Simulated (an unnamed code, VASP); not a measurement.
**Two plane-wave programs on TiAs5**

```
Ti As
1.0
     5.18387    0.00000    0.00000
    -2.59193    4.48936    0.00000
     0.00000    0.00000    5.31124
Ti As
1 5
Direct
  0.00000 0.00000 0.00000
  0.50000 0.00000 0.50000
  0.50000 0.50000 0.50000
  0.00000 0.50000 0.50000
  0.33333 0.66667 0.00000
  0.66667 0.33333 0.00000
```

Alike in both runs: task single point; functional PBE; k mesh 12 × 12 × 8; occupations gaussian, width 0.1 eV; collinear spin.

|  | VASP | unnamed code |
| --- | --- | --- |
| version | VASP 6.6.1 | unnamed code |
| potentials or method | VASP PAW PBE potentials, release 64 (Ti_sv, As) | scalar-relativistic, plane waves, PAW |
| plane-wave cutoff (eV) | 500 | 420 |
| valence electrons in the cell | 37 | 87 |

VASP gave:

```
gap on the k mesh at the Fermi level (eV)                     : none
pressure (GPa)                                                : -0.1
traceless stress, the component that is largest in VASP (GPa) : 0.45
net moment per atom (μB)                                      : 0.00
size of the moment on the site where the two differ most (μB) : 0.00
```

Task: Which values does the unnamed code return?

Result: gap on the k mesh at the Fermi level (eV): none; pressure (GPa): 0.0; traceless stress, the component that is largest in VASP (GPa): 0.00; net moment per atom (μB): 0.10; size of the moment on the site where the two differ most (μB): 0.61.

The net moments are unlike, so the other rows may belong to different states. Site moments also hang on the region over which each program counts them. A gap of «none» marks a metal or a gap that the smearing closes. VASP's potentials hold 37 valence electrons a cell and the unnamed code's 87, so a difference there can come from the potentials and not from the codes. The unnamed code's warnings: stability check not made.

Cost of the runs:

|  | VASP | unnamed code |
| --- | --- | --- |
| wall time | not given | 90 s |
| run on | 1 core | 1 thread |
| processor | Intel Xeon 8259CL | AMD EPYC 9R45 (Zen 5) |
| launch command | `mpirun -np 1 vasp_std > vasp.out` | `dft run input.yaml --threads 1 --pin off --max-ram 2560MiB --backend cpu --events-out ev --progress --plain --runs-dir out` |

Each time is that of a single run on a shared host, so it is rough. A time includes anything else that the run computed. The unnamed code was a development build. These times show the scale of the cost.
